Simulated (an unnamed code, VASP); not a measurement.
# Two plane-wave programs on PbSe

Contents of POSCAR:

```
PbSe
1.0
    0.0000000000      3.4232041391      3.4618863459
    3.4232041391      0.0000000000      3.4618863459
    3.4232041391      3.4232041391      0.0000000000
Pb Se
1 1
Direct
    0.0000000000      0.0000000000      0.0000000000
    0.2500000000      0.2500000000      0.2500000000
```

INCAR.step1

```
  PREC = Accurate
  ENCUT = 400
  EDIFF = 1E-5
  ISMEAR = 0
  SIGMA = 0.01
  LREAL = False
  LASPH = True
  NELM = 120
  ALGO = Normal
  ISIF = 2
  LWAVE = True
  GGA = PE
  NBANDS = 17
  GGA_COMPAT = False
```

File INCAR.step2:

```
  PREC = Accurate
  ENCUT = 400
  EDIFF = 1E-6
  ISMEAR = 0
  SIGMA = 0.01
  LREAL = False
  LASPH = True
  NELM = 120
  ALGO = Normal
  ISIF = 2
  LWAVE = False
  LCHARG = True
  GGA = PE
  LHFCALC = True
  HFSCREEN = 0.2079
  PRECFOCK = Normal
  LELF = True
  LVHAR = True
  ISTART = 1
  NBANDS = 17
  GGA_COMPAT = False
```

Contents of KPOINTS:

```
regular mesh
0
Gamma
  4 4 4
```

Input for the unnamed code:

```yaml
crystal:
  lattice:
    - [0.0, 3.4232041391, 3.4618863459]
    - [3.4232041391, 0.0, 3.4618863459]
    - [3.4232041391, 3.4232041391, 0.0]
  atoms:
    - { symbol: Pb, position: [0.0, 0.0, 0.0] }
    - { symbol: Se, position: [0.25, 0.25, 0.25] }
kpoints:
  mp_grid: { grid: [4, 4, 4] }
  band_path:
    path:
      - [0.0, 0.0, 0.0]
      - [-0.5, -0.5, 0.0]
      - [-0.375, -0.375, 0.25]
      - [-0.375, 0.0, 0.375]
      - [0.0, 0.0, 0.5]
      - [-0.5, -0.25, 0.25]
    npoints: 1
hamiltonian:
  xc: hse06
scf:
  occupations: { method: fixed }
  n_extra_bands: 4
output:
  forces: true
  stress: true
  eigenvalues: true
```

Change from the starting cell: uniaxial_z strain +1.1%.

Alike in both runs: task single point; functional HSE06; k mesh 4 × 4 × 4; no spin polarisation.

```csv
,VASP,unnamed code
version,VASP 6.6.1,unnamed code
potentials or method,"VASP PAW PBE potentials, release 64 (Pb_d, Se)","plane waves, PAW"
plane-wave cutoff (eV),400,420
occupations,"gaussian, width 0.01 eV",fixed
valence electrons in the cell,20,30
```

VASP gave:

```
gap on the k mesh at the Fermi level (eV) : 1.08
pressure (GPa)                            : -0.3
```

**Question.** Estimate the unnamed code's values.

**Answer.** gap on the k mesh at the Fermi level (eV): 1.07; pressure (GPa): -0.3.

VASP's potentials hold 20 valence electrons a cell and the unnamed code's 30, so a difference there can come from the potentials and not from the codes. The unnamed code's warnings: stress exchange threshold loose, stress scf threshold loose.

Spin-orbit coupling is off throughout.
